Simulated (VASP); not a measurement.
## NaCl: single point with r2SCAN

NaCl:

```
Na Cl
1.0
     4.03318    0.00000    0.00000
     0.00000    4.03318    0.00000
     0.00000    0.00000    5.68616
Na Cl
2 2
Direct
  0.00000 0.00000 0.00000
  0.50000 0.50000 0.50000
  0.50000 0.50000 0.00000
  0.00000 0.00000 0.50000
```

| Quantity | Value |
| --- | --- |
| Program | VASP 6.6.1 |
| Task | single point |
| Functional | r2SCAN |
| Potentials or basis | VASP PAW PBE potentials, release 64 (Na_pv, Cl) |
| Cutoff | 550 eV |
| k mesh | 6 × 6 × 4 |
| Occupations | gaussian, width 0.02 eV |
| Spin | no spin polarisation |

- Pressure: -1.3 GPa
- Band gap on the k mesh: 5.80 eV

Stress tensor (GPa, compression positive):
```
-1.41  0.00  0.00
 0.00 -1.41  0.00
 0.00  0.00 -1.21
```

Levels at points of the mesh, in eV from the valence-band top:
```csv
k point,band 12,band 13,band 14,band 15,band 16,band 17
"(0.00, 0.00, 0.00)",0.00,0.00,0.00,5.80,8.35,8.63
"(0.50, 0.00, 0.00)",-0.76,-0.26,-0.26,8.84,8.84,10.29
"(0.50, 0.50, 0.00)",-0.58,-0.57,-0.57,8.35,8.35,8.64
"(0.00, 0.00, 0.50)",-0.31,-0.31,-0.31,7.76,7.76,9.69
"(0.50, 0.00, 0.50)",-0.26,-0.26,-0.26,7.88,7.88,11.36
"(0.50, 0.50, 0.50)",-1.14,-0.72,-0.72,9.65,9.65,10.29
```

It took 3.6 min on 1 thread of Intel(R) Xeon(R) Processor (Emerald Rapids), with other jobs on the host, peak memory 0.24 GiB.

Caveat: the PAW data sets were made with another functional, which shifts forces and pressure a little.
